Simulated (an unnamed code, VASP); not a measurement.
# SiMo3 in VASP and in the unnamed code

```
Si Mo
1.0
    -4.90645    4.90645    0.00000
     0.00000    4.90645   -4.90645
    -4.90645    0.00000   -4.90645
Si Mo
4 12
Cartesian
  -7.3597 7.3597 -7.3597
  -2.4532 2.4532 -2.4532
  -4.9065 4.9065 -4.9065
  -4.9065 0.0000 -4.9065
  -4.9065 7.3597 -3.6798
  -4.9065 2.4532 -3.6798
  -4.9065 2.4532 -6.1331
  -4.9065 7.3597 -6.1331
  -7.3597 3.6798 -4.9065
  -2.4532 3.6798 -4.9065
  -2.4532 6.1331 -4.9065
  -7.3597 6.1331 -4.9065
  -6.1331 4.9065 -2.4532
  -6.1331 4.9065 -7.3597
  -3.6798 4.9065 -2.4532
  -3.6798 4.9065 -7.3597
```

Alike in both runs: task relaxation of cell and atoms; functional PBE; k mesh 6 × 6 × 6; occupations gaussian, width 0.1 eV; no spin polarisation.

|  | VASP | unnamed code |
| --- | --- | --- |
| version | VASP 6.6.1 | unnamed code |
| potentials or method | VASP PAW PBE potentials, release 64 (Si, Mo_sv) | scalar-relativistic, plane waves, PAW |
| plane-wave cutoff (eV) | 600 | 420 |
| valence electrons in the cell | 184 | 184 |

|  | VASP | unnamed code | unnamed code less VASP |
| --- | --- | --- | --- |
| gap on the k mesh at the Fermi level, each at its own relaxed structure (eV) | none | none | - |
| relaxed volume (Å³/atom) | 14.78 | 14.76 | -0.023 |
| relaxed length of the cell vector where the two differ most in proportion (Å) | 6.941 | 6.937 | -0.0037 |

A gap of «none» marks a metal or a gap that the smearing closes.

Run times:

- unnamed code: 58 s of wall time on 2 threads of an Intel Xeon Platinum 8259CL (Skylake/Cascade Lake), started by `dft run input.yaml --threads 2 --pin off --max-ram 5120MiB --backend cpu --events-out ev --progress --plain --runs-dir out`.

Each run was timed once on a host shared with other jobs, which can slow it. The unnamed code's time covers its whole relaxation, of 4 steps. The unnamed code was a development build. These times show the scale of the cost.
